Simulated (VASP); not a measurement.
A run of VASP 6.6.1 is set up as follows.

INCAR

```
PREC = Accurate
ENCUT = 1330
EDIFF = 1E-6
ISMEAR = 0
SIGMA = 0.1
LREAL = F
LASPH = T
NELM = 120
ALGO = Normal
ISIF = 2
LWAVE = F
LCHARG = F
GGA = CA
NBANDS = 16
GGA_COMPAT = F
```

The input KPOINTS:

```
Automatic mesh
0
Gamma
  9 9 6
```

File POSCAR:

```
BN
1.0
    2.5224740953      0.0000000000      0.0000000000
   -1.2612370476      2.1845266469      0.0000000000
    0.0000000000      0.0000000000      4.1751807468
B N
2 2
Direct
    0.6666666667      0.3333333333      0.9996955531
    0.3333333333      0.6666666667      0.4996955531
    0.6666666667      0.3333333333      0.6253044469
    0.3333333333      0.6666666667      0.1253044469
```

Potentials or basis: VASP PAW LDA potentials, release 64 (B_h, N_h).

Run with:

```bash
$ cat potpaw_LDA.64/B_h/POTCAR potpaw_LDA.64/N_h/POTCAR > POTCAR
$ mpirun -np 1 vasp_std > vasp.out
```

(1) What does it give for the band gap on the k mesh?

(2) Predict the pressure.

## Answers

(1) 4.91 eV (least direct gap 8.28 eV).

(2) 0.9 GPa.

The LDA single point behind this (4 atoms in its input) took 46 s on one MPI rank of Intel Xeon Platinum 8259CL (Skylake/Cascade Lake). The host was shared with other jobs.
